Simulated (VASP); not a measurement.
# NiO (Fm-3m) in VASP: single point with PBE+U

Aim: the single point of NiO with PBE+U.

All numbers are computed with VASP 6.6.1; they aren't measurements. Logs are shortened: lines on timing, memory, paths and dates and some standing lists are left out, and cuts for length are marked.

## 1. The cell of the first run

The structure is cubic, space group Fm-3m (No. 225). The conventional cell has a = 4.177 Å, b = 4.177 Å, c = 4.177 Å, α = 90.00°, β = 90.00°, γ = 90.00°. Within 2.8 Å of O (site symmetry m-3m) lie 6 Ni at 2.09 Å. Ni (site symmetry m-3m) has 6 O at 2.09 Å within 2.8 Å.

## 2. Single point, PBE+U

File INCAR:

```
SYSTEM = NiO
PREC     = Accurate       ! precision mode
ENCUT    = 520            ! plane-wave cutoff, eV
EDIFF    = 1E-7           ! SCF threshold, eV
ISMEAR   = -1             ! smearing method
SIGMA    = 0.03           ! smearing width, eV
LREAL    = .False.        ! projectors in reciprocal space
LASPH    = .True.         ! aspherical terms in the spheres
NELM     = 150            ! most SCF steps
ALGO     = Normal         ! electronic algorithm
ISIF     = 2              ! what is computed and relaxed
LWAVE    = .False.        ! write WAVECAR
LCHARG   = .True.         ! write CHGCAR
LMAXMIX  = 4              ! l up to which the mixer works
LDAU     = .True.         ! DFT+U
LDAUTYPE = 2            
LDAUL    = -1 2           ! shell
LDAUU    = 0 6.6          ! U, eV
LDAUJ    = 0 0          
LDAUPRINT= 1            
GGA      = PE             ! functional
LELF     = .True.         ! ELF
LVHAR    = .True.       
NBANDS   = 24             ! bands
```

File KPOINTS:

```
Automatic mesh
0
Gamma
  8 8 8
  0 0 0
```

File POSCAR:

```
NiO
1.0
    4.1771000000      2.0885500000      2.0885500000
    2.0885500000      4.1771000000      2.0885500000
    2.0885500000      2.0885500000      4.1771000000
O Ni
2 2
Direct
    0.2500000000      0.2500000000      0.2500000000
    0.7500000000      0.7500000000      0.7500000000
    0.0000000000      0.0000000000      0.0000000000
    0.5000000000      0.5000000000      0.5000000000
```

Potentials or basis: VASP PAW PBE potentials, release 64 (O, Ni).

The run is started by

```
$ cat potpaw_PBE.64/O/POTCAR potpaw_PBE.64/Ni/POTCAR > POTCAR
$ mpirun -np 1 vasp_std > vasp.out
```

OUTCAR:

```text
SYSTEM = NiO
   PREC = Accurate
   ENCUT = 520
   EDIFF = 1E-7
   ISMEAR = -1
   LREAL = .False.
   LASPH = .True.
   NELM = 150
   ISIF = 2
   GGA = PE

 ion  position               nearest neighbor table
   1  0.250  0.250  0.250-   3 2.09   3 2.09   3 2.09   4 2.09   4 2.09   4 2.09
   2  0.750  0.750  0.750-   4 2.09   4 2.09   4 2.09   3 2.09   3 2.09   3 2.09
   3  0.000  0.000  0.000-   2 2.09   2 2.09   2 2.09   1 2.09   1 2.09   1 2.09   4 2.95   4 2.95
                             4 2.95   4 2.95   4 2.95   4 2.95
   4  0.500  0.500  0.500-   1 2.09   1 2.09   1 2.09   2 2.09   2 2.09   2 2.09   3 2.95   3 2.95
                             3 2.95   3 2.95   3 2.95   3 2.95

  LATTYP: Found a trigonal (rhomboedric) cell.
 ALAT       =     5.1158818023
 COS(alpha) =     0.8333333333

  Lattice vectors:

 A1 = (   4.1771000000,   2.0885500000,   2.0885500000)
 A2 = (   2.0885500000,   4.1771000000,   2.0885500000)
 A3 = (   2.0885500000,   2.0885500000,   4.1771000000)

Analysis of symmetry for initial positions (statically):
=====================================================================
 Subroutine PRICEL returns following result:

  LATTYP: Found a face centered cubic cell.
 ALAT       =     4.1771000000

  Lattice vectors:

 A1 = (   0.0000000000,  -2.0885500000,   2.0885500000)
 A2 = (  -2.0885500000,  -0.0000000000,   2.0885500000)
 A3 = (  -2.0885500000,  -2.0885500000,   0.0000000000)

   2 primitive cells build up your supercell.

 Routine SETGRP: Setting up the symmetry group for a
 trigonal (rhombohedral) supercell.

 Subroutine GETGRP returns: Found 12 space group operations
 (whereof 12 operations were pure point group operations)
 out of a pool of 12 trial point group operations.

The static configuration has the point symmetry D_3d.

Analysis of symmetry for dynamics (positions and initial velocities):
=====================================================================
 Subroutine PRICEL returns following result:

  LATTYP: Found a face centered cubic cell.
 ALAT       =     4.1771000000

  Lattice vectors:

 A1 = (   0.0000000000,  -2.0885500000,   2.0885500000)
 A2 = (  -2.0885500000,  -0.0000000000,   2.0885500000)
 A3 = (  -2.0885500000,  -2.0885500000,   0.0000000000)

   2 primitive cells build up your supercell.

 Routine SETGRP: Setting up the symmetry group for a
 trigonal (rhombohedral) supercell.

 Subroutine GETGRP returns: Found 12 space group operations
 (whereof 12 operations were pure point group operations)
 out of a pool of 12 trial point group operations.

The dynamic configuration has the point symmetry D_3d.

 Subroutine INISYM returns: Found 12 space group operations
 (whereof 12 operations are pure point group operations),
 and found     2 'primitive' translations

----------------------------------------------------------------------------------------

                                     Primitive cell

  volume of cell :      18.2207

  direct lattice vectors                    reciprocal lattice vectors
     0.000000000 -2.088550000  2.088550000     0.239400541 -0.239400541  0.239400541
    -2.088550000 -0.000000000  2.088550000    -0.239400541  0.239400541  0.239400541
    -2.088550000 -2.088550000  0.000000000    -0.239400541 -0.239400541 -0.239400541

  length of vectors
     2.953655736  2.953655736  2.953655736     0.414653900  0.414653900  0.414653900

  position of ions in fractional coordinates (direct lattice)
     0.500000000  0.500000000  0.500000000
     0.000000000  0.000000000  0.000000000

[... 72 lines left out ...]
   LSORBIT =      F    spin-orbit coupling
   LASPH  =      T    aspherical Exc in radial PAW
   ENCUT  =  520.0 eV  38.22 Ry    6.18 a.u.   9.51  9.51  9.51*2*pi/ulx,y,z
   NELM   =    150;   NELMIN=  2; NELMDL= -5     # of ELM steps
   EDIFF  = 0.1E-06   stopping-criterion for ELM
   LREAL  =      F    real-space projection
   EDIFFG = 0.1E-05   stopping-criterion for IOM
   NSW    =      0    number of steps for IOM
   IBRION =     -1    ionic relax: 0-MD 1-quasi-New 2-CG
   NFREE  =      0    steps in history (QN), initial steepest desc. (CG)
   ISIF   =      2    stress and relaxation
   ISYM   =      2    0-nonsym 1-usesym 2-fastsym
   POTIM  = 0.5000    time-step for ionic-motion
   TEBEG  =    0.0;   TEEND  =   0.0 temperature during run
   PSTRESS=    0.0 pullay stress
   NELECT =      32.0000    total number of electrons
   NUPDOWN=      -1.0000    fix difference up-down
   EMIN   =  10.00;   EMAX   =-10.00  energy-range for DOS
   EFERMI =   0.00;   METHOD = LEGACY
   ISMEAR =    -1;   SIGMA  =   0.03  broadening in eV -4-tet -1-fermi 0-gaus
   EFERMI_NEDOS =   21; number of points for ismear=-14 and -15
   IALGO  =     38    algorithm
   IMIX   =      4    mixing-type and parameters
     AMIX     =   0.40;   BMIX     =  1.00
     AMIX_MAG =   1.60;   BMIX_MAG =  1.00
  volume/ion in A,a.u.               =       9.11        61.48
  Fermi-wavevector in a.u.,A,eV,Ry     =   1.567689  2.962503 33.438348  2.457649
  Thomas-Fermi vector in A             =   2.669832
   LORBIT       =      0    0 simple, 1 ext, 2 COOP (PROOUT), +10 PAW based schemes
 LDA+U is selected, type is set to LDAUTYPE =  2
   angular momentum for each species LDAUL =    -1    2
   U (eV)           for each species LDAUU =   0.0  6.6
   J (eV)           for each species LDAUJ =   0.0  0.0
   GGA     = PE    functional components
   LHFCALC =     F    Hartree Fock is set to
   AEXX    =    0.0000 exact exchange contribution
   IVDW    =     0    specifies the selected vdW correction
   LEPSILON=     F    determine dielectric tensor
   LRPA    =     F    only Hartree local field effects (RPA)
 non-spin polarized calculation
  energy-cutoff  :      520.00
  volume of cell :       36.44
 maximum number of plane-waves:      1011
 NGX is ok and might be reduce to    40
   NGX = 19   NGY = 19   NGZ = 19

atom =   3  type =  2  l = 2

 onsite density matrix

spin component  1

  0.9786 -0.0000 -0.0001 -0.0000  0.0000
 -0.0000  0.9786  0.0000 -0.0000 -0.0001
 -0.0001  0.0000  0.6743  0.0000  0.0000
 -0.0000 -0.0000  0.0000  0.9786  0.0001
  0.0000 -0.0001  0.0000  0.0001  0.6743

spin component  2

  0.9786 -0.0000 -0.0001 -0.0000  0.0000
 -0.0000  0.9786  0.0000 -0.0000 -0.0001
 -0.0001  0.0000  0.6743  0.0000  0.0000
 -0.0000 -0.0000  0.0000  0.9786  0.0001
  0.0000 -0.0001  0.0000  0.0001  0.6743

 occupancies and eigenvectors

  o =  0.6743  v = -0.0003  0.0002 -0.9981  0.0001  0.0614  0.0000  0.0000  0.0000  0.0000  0.0000      0.0000  0.0000  0.0000  0.0000  0.0000  0.0000  0.0000  0.0000  0.0000  0.0000
  o =  0.6743  v =  0.0000  0.0000  0.0000  0.0000  0.0000 -0.0003  0.0002 -0.9981  0.0001  0.0614      0.0000  0.0000  0.0000  0.0000  0.0000  0.0000  0.0000  0.0000  0.0000  0.0000
  o =  0.6743  v = -0.0000 -0.0002 -0.0614  0.0003 -0.9981  0.0000  0.0000  0.0000  0.0000  0.0000      0.0000  0.0000  0.0000  0.0000  0.0000  0.0000  0.0000  0.0000  0.0000  0.0000
  o =  0.6743  v =  0.0000  0.0000  0.0000  0.0000  0.0000 -0.0000 -0.0002 -0.0614  0.0003 -0.9981      0.0000  0.0000  0.0000  0.0000  0.0000  0.0000  0.0000  0.0000  0.0000  0.0000
  o =  0.9786  v =  0.0000  0.0000  0.0000  0.0000  0.0000  0.5774  0.5774  0.0000  0.5774  0.0000      0.0000  0.0000  0.0000  0.0000  0.0000  0.0000  0.0000  0.0000  0.0000  0.0000
  o =  0.9786  v =  0.5774  0.5774  0.0000  0.5774  0.0000  0.0000  0.0000  0.0000  0.0000  0.0000      0.0000  0.0000  0.0000  0.0000  0.0000  0.0000  0.0000  0.0000  0.0000  0.0000
  o =  0.9786  v =  0.0241  0.6948 -0.0000 -0.7188 -0.0004  0.0000  0.0000  0.0000  0.0000  0.0000      0.0000  0.0000  0.0000  0.0000  0.0000  0.0000  0.0000  0.0000  0.0000  0.0000
  o =  0.9786  v =  0.0000  0.0000  0.0000  0.0000  0.0000  0.0241  0.6948 -0.0000 -0.7188 -0.0004      0.0000  0.0000  0.0000  0.0000  0.0000  0.0000  0.0000  0.0000  0.0000  0.0000
  o =  0.9786  v = -0.8161  0.4289  0.0004  0.3872 -0.0000  0.0000  0.0000  0.0000  0.0000  0.0000      0.0000  0.0000  0.0000  0.0000  0.0000  0.0000  0.0000  0.0000  0.0000  0.0000
  o =  0.9786  v =  0.0000  0.0000  0.0000  0.0000  0.0000 -0.8161  0.4289  0.0004  0.3872 -0.0000      0.0000  0.0000  0.0000  0.0000  0.0000  0.0000  0.0000  0.0000  0.0000  0.0000

atom =   4  type =  2  l = 2

 onsite density matrix

spin component  1

  0.9786 -0.0000 -0.0001 -0.0000  0.0000
 -0.0000  0.9786  0.0000 -0.0000 -0.0001
 -0.0001  0.0000  0.6743  0.0000  0.0000
 -0.0000 -0.0000  0.0000  0.9786  0.0001
  0.0000 -0.0001  0.0000  0.0001  0.6743

spin component  2

  0.9786 -0.0000 -0.0001 -0.0000  0.0000
 -0.0000  0.9786  0.0000 -0.0000 -0.0001
 -0.0001  0.0000  0.6743  0.0000  0.0000
 -0.0000 -0.0000  0.0000  0.9786  0.0001
  0.0000 -0.0001  0.0000  0.0001  0.6743

 occupancies and eigenvectors

  o =  0.6743  v = -0.0003  0.0002 -0.9999  0.0001  0.0156  0.0000  0.0000  0.0000  0.0000  0.0000      0.0000  0.0000  0.0000  0.0000  0.0000  0.0000  0.0000  0.0000  0.0000  0.0000
  o =  0.6743  v =  0.0000  0.0000  0.0000  0.0000  0.0000 -0.0003  0.0002 -0.9999  0.0001  0.0156      0.0000  0.0000  0.0000  0.0000  0.0000  0.0000  0.0000  0.0000  0.0000  0.0000
  o =  0.6743  v =  0.0000  0.0003  0.0156 -0.0003  0.9999  0.0000  0.0000  0.0000  0.0000  0.0000      0.0000  0.0000  0.0000  0.0000  0.0000  0.0000  0.0000  0.0000  0.0000  0.0000
  o =  0.6743  v =  0.0000  0.0000  0.0000  0.0000  0.0000  0.0000  0.0003  0.0156 -0.0003  0.9999      0.0000  0.0000  0.0000  0.0000  0.0000  0.0000  0.0000  0.0000  0.0000  0.0000
  o =  0.9786  v =  0.0000  0.0000  0.0000  0.0000  0.0000  0.5774  0.5774  0.0000  0.5774  0.0000      0.0000  0.0000  0.0000  0.0000  0.0000  0.0000  0.0000  0.0000  0.0000  0.0000
  o =  0.9786  v =  0.5774  0.5774  0.0000  0.5774  0.0000  0.0000  0.0000  0.0000  0.0000  0.0000      0.0000  0.0000  0.0000  0.0000  0.0000  0.0000  0.0000  0.0000  0.0000  0.0000
  o =  0.9786  v =  0.0683  0.6705 -0.0000 -0.7388 -0.0004  0.0000  0.0000  0.0000  0.0000  0.0000      0.0000  0.0000  0.0000  0.0000  0.0000  0.0000  0.0000  0.0000  0.0000  0.0000
  o =  0.9786  v =  0.0000  0.0000  0.0000  0.0000  0.0000  0.0683  0.6705 -0.0000 -0.7388 -0.0004      0.0000  0.0000  0.0000  0.0000  0.0000  0.0000  0.0000  0.0000  0.0000  0.0000
  o =  0.9786  v =  0.0000  0.0000  0.0000  0.0000  0.0000 -0.8136  0.4660  0.0004  0.3476 -0.0000      0.0000  0.0000  0.0000  0.0000  0.0000  0.0000  0.0000  0.0000  0.0000  0.0000
  o =  0.9786  v = -0.8136  0.4660  0.0004  0.3476 -0.0000  0.0000  0.0000  0.0000  0.0000  0.0000      0.0000  0.0000  0.0000  0.0000  0.0000  0.0000  0.0000  0.0000  0.0000  0.0000

 number of electron      32.0000011 magnetization

 Free energy of the ion-electron system (eV)
  ---------------------------------------------------
  ext. energy  EPLUGINS =         0.00000000
  ---------------------------------------------------
  free energy    TOTEN  =       -15.57960345 eV

  energy without entropy =      -15.56370029  energy(sigma->0) =      -15.57165187

 E-fermi :   7.3144     XC(G=0): -12.6197

 val. band max:        7.3103768412   @ k =   0.3750   0.2500   0.2500
 cond. band min:       7.3263998321   @ k =   0.2500   0.0000   0.0000
 fundamental gap:      0.0160229908
 Fermi energy:         7.3143719922

 k-point     1 :       0.0000    0.0000    0.0000
  band No.  band energies     occupation
      1     -12.7933      2.00000
      2     -11.4812      2.00000
      3      -0.8361      2.00000
      4       1.8032      2.00000
      5       1.8032      2.00000
      6       3.4130      2.00000
[... 637 lines left out ...]
     23      20.4239      0.00000
     24      22.1970      0.00000

 [... further k-points ...]
[... 5 lines left out ...]
  --------------------------------------------------------------------------------------
  -------------------------------------------------------------------------------------
  Total       -2.7305532     -2.7305532     -2.7305532     -0.0006032     -0.0006032     -0.0006032
  in kB     -120.0512279   -120.0512279   -120.0512279     -0.0265221     -0.0265221     -0.0265221
  external PRESSURE =    -120.0512279 kB  Pullay stress =       0.0000000 kB

 VOLUME and BASIS-vectors are now :
 -----------------------------------------------------------------------------
  energy-cutoff  :      520.00
  volume of cell :       36.44
      direct lattice vectors                 reciprocal lattice vectors
     4.177100000  2.088550000  2.088550000     0.359100812 -0.119700271 -0.119700271
     2.088550000  4.177100000  2.088550000    -0.119700271  0.359100812 -0.119700271
     2.088550000  2.088550000  4.177100000    -0.119700271 -0.119700271  0.359100812

 POSITION                                       TOTAL-FORCE (eV/Angst)
 -----------------------------------------------------------------------------------
      2.08855      2.08855      2.08855        -0.000000      0.000000      0.000000
      6.26565      6.26565      6.26565        -0.000000     -0.000000     -0.000000
      0.00000      0.00000      0.00000         0.000000     -0.000000      0.000000
      4.17710      4.17710      4.17710         0.000000     -0.000000      0.000000
 -----------------------------------------------------------------------------------
    total drift:                                0.000000     -0.000000     -0.000000

  FREE ENERGIE OF THE ION-ELECTRON SYSTEM (eV)
  ---------------------------------------------------
  free  energy   TOTEN  =       -15.5796034548 eV

  energy  without entropy=      -15.5637002870  energy(sigma->0) =      -15.57165187
```

Wall time 72 s (1 thread of Intel Xeon 6975P-C (Granite Rapids), shared host); peak memory 0.25 GiB.

What came out:

| Property | Result |
| --- | --- |
| Free energy | -15.5796 eV |
| Pressure | -12.0 GPa |
| Band gap on the k mesh | zero (band 16 reaches 7.49 eV, above the bottom of band 17 at 7.01 eV) |

Levels at points of the mesh, in eV from the Fermi level:
| k point | band 13 | band 14 | band 15 | band 16 | band 17 | band 18 | band 19 | band 20 |
| --- | --- | --- | --- | --- | --- | --- | --- | --- |
| (0.00, 0.00, 0.00) | -2.81 | -2.39 | -1.67 | -1.67 | 1.27 | 1.27 | 2.19 | 6.26 |
| (0.50, 0.00, 0.00) | -2.58 | -2.58 | 0.05 | 0.05 | 0.07 | 0.07 | 8.10 | 8.10 |
| (0.50, 0.50, 0.00) | -2.90 | -2.39 | -1.28 | -0.74 | 1.27 | 1.27 | 6.26 | 7.07 |
| (0.50, 0.50, 0.50) | -2.84 | -2.84 | 0.17 | 0.17 | 0.17 | 0.17 | 4.80 | 4.80 |

Eigenvalues of the final occupation matrices:
```
    site  spin  trace               eigenvalues
site 3 d     1   4.28  0.67 0.67 0.98 0.98 0.98
site 3 d     2   4.28  0.67 0.67 0.98 0.98 0.98
site 4 d     1   4.28  0.67 0.67 0.98 0.98 0.98
site 4 d     2   4.28  0.67 0.67 0.98 0.98 0.98
```

Caveat: the run has no spin polarisation; U without spin polarisation on a metal has little footing. Spin polarisation is off, so any magnetic state and its effect on volume and gap are missing.
